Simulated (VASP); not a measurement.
A run of VASP 6.6.1 is set up as follows.

Contents of INCAR:

```
PREC     = Accurate       # precision mode
ENCUT    = 520            # plane-wave cutoff, eV
EDIFF    = 1E-6           # SCF threshold, eV
ISMEAR   = 0              # smearing method
SIGMA    = 0.1            # smearing width, eV
LREAL    = F              # projectors in reciprocal space
LASPH    = T              # aspherical terms in the spheres
NELM     = 80             # most SCF steps
ALGO     = Fast           # electronic algorithm
ISIF     = 2              # what is computed and relaxed
LWAVE    = F              # write WAVECAR
LCHARG   = F              # write CHGCAR
GGA      = PE             # functional
NBANDS   = 36             # bands
```

File KPOINTS:

```
Automatic mesh
0
Gamma
  15 15 4
```

POSCAR

```
Pb
1.0
    3.6722837893      0.0000000000      0.0000000000
   -1.8361418946      3.1802910515      0.0000000000
    0.0000000000      0.0000000000     11.6328398545
Pb
4
Direct
    0.0000000000      0.0000000000      0.0000000000
    0.3333333300      0.6666666700      0.2500000000
    0.0000000000      0.0000000000      0.5000000000
    0.6666666700      0.3333333300      0.7500000000
```

Potentials or basis: VASP PAW PBE potentials, release 64 (Pb_d).

Launch:

```bash
$ cat potpaw_PBE.64/Pb_d/POTCAR > POTCAR
$ mpirun -np 1 vasp_std > vasp.out
```

**Question.** Predict the band gap on the k mesh.

**Answer.** Zero (bands 28 and 29 overlap by 6.55 eV).

**Question.** What does it give for the pressure?

**Answer.** -2.1 GPa.

Stress tensor (GPa, compression positive):
```
-2.50  0.00  0.00
 0.00 -2.50  0.00
 0.00  0.00 -1.30
```

Caveat: the cell differs from its parent crystal (strained); spin-orbit coupling is left out, which moves the levels of the heavy elements.

The PBE single point behind this (4 atoms in its input) needed 15 min on one MPI rank of Intel Xeon 8259CL. The host was shared, so the time is rough.
